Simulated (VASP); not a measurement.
**ScAl4: single point with PBE**

ScAl4:

```
CELL_PARAMETERS angstrom
10.65928 0.00000 0.00000
-5.32964 9.23121 0.00000
0.00000 0.00000 3.13585
ATOMIC_POSITIONS crystal
Sc 0.50000 0.00000 0.00000
Sc 0.00000 0.50000 0.00000
Sc 0.50000 0.50000 0.00000
Al 0.86042 0.13958 0.00000
Al 0.86042 0.72085 0.00000
Al 0.27915 0.13958 0.00000
Al 0.13958 0.86042 0.00000
Al 0.13958 0.27915 0.00000
Al 0.72085 0.86042 0.00000
Al 0.74816 0.25184 0.50000
Al 0.74816 0.49631 0.50000
Al 0.50369 0.25184 0.50000
Al 0.25184 0.74816 0.50000
Al 0.25184 0.50369 0.50000
Al 0.49631 0.74816 0.50000
```

The cell was generated, and may not be a known phase.

| Property | Result |
| --- | --- |
| Program | VASP 6.6.1 |
| Task | single point |
| Functional | PBE |
| Potentials or basis | VASP PAW PBE potentials, release 64 (Sc_sv, Al) |
| Cutoff | 520 eV |
| k mesh | 3 × 3 × 2 |
| Occupations | gaussian, width 0.1 eV |
| Spin | no spin polarisation |

```json
{
  "Pressure": "0.0 GPa",
  "Largest force": "0.011 eV/Å",
  "Band gap on the k mesh": "zero (an odd number of electrons rules out a gap without spin polarisation)"
}
```

Forces on the atoms (eV/Å):
```
Sc   0.000  0.000  0.000
Sc   0.000  0.000  0.000
Sc   0.000  0.000  0.000
Al   0.003 -0.002  0.000
Al   0.000  0.004  0.000
Al  -0.003 -0.002  0.000
Al  -0.003  0.002  0.000
Al   0.000 -0.004  0.000
Al   0.003  0.002  0.000
Al  -0.010  0.006  0.000
Al   0.000 -0.011  0.000
Al   0.010  0.006  0.000
Al   0.010 -0.006  0.000
Al   0.000  0.011  0.000
Al  -0.010 -0.006  0.000
```

Levels at points of the mesh, in eV from the Fermi level:
| k point | band 32 | band 33 | band 34 | band 35 | band 36 | band 37 |
| --- | --- | --- | --- | --- | --- | --- |
| (0.00, 0.00, 0.00) | -0.11 | 0.25 | 0.25 | 1.03 | 1.03 | 1.83 |
| (0.00, 0.00, 0.50) | -0.63 | -0.61 | -0.61 | -0.26 | -0.26 | -0.12 |

Wall time 7.2 min on 1 thread of Intel Xeon 8259CL, with other jobs on the host, peak memory 0.4 GiB.

Caveat: the k points lie up to 1.00 Å⁻¹ apart, too coarse for converged energies and pressures of a metal.
